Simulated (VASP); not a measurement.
Input of a VASP 6.6.1 run:

INCAR

```
PREC = Accurate
ENCUT = 500
EDIFF = 1E-6
ISMEAR = 0
SIGMA = 0.2
LREAL = F
LASPH = T
NELM = 120
ALGO = Normal
ISIF = 2
LWAVE = F
LCHARG = T
GGA = PE
LELF = T
LVHAR = T
NBANDS = 20
GGA_COMPAT = F
```

KPOINTS

```
Automatic mesh
0
Gamma
  6 6 6
```

The input POSCAR:

```
Si4Cl
1.0
   -2.2018702224      2.2018702224      4.6126204717
    2.2018702224     -2.2018702224      4.6126204717
    2.2018702224      2.2018702224     -4.6126204717
Si Cl
4 1
Direct
    0.2500000000      0.7500000000      0.5000000000
    0.6274223529      0.6274223529      0.0000000000
    0.7500000000      0.2500000000      0.5000000000
    0.3725776471      0.3725776471      0.0000000000
    0.0000000000      0.0000000000      0.0000000000
```

Potentials or basis: VASP PAW PBE potentials, release 64 (Si, Cl).

Run with:

```sh
$ cat potpaw_PBE.64/Si/POTCAR potpaw_PBE.64/Cl/POTCAR > POTCAR
$ mpirun -np 1 vasp_std > vasp.out
```

(1) Estimate the band gap on the k mesh.

(2) Predict the pressure.

## Answers

(1) zero (an odd number of electrons rules out a gap without spin polarisation).

(2) 0.1 GPa.

Caveat: an odd number of electrons without spin polarisation forces a metal; a magnetic or distorted state may lie lower.

Timing: the PBE single point behind this (5 atoms in its input) took 61 s of wall time on one MPI rank of Intel Xeon 8481C. The host was shared with other jobs, which can slow a run.
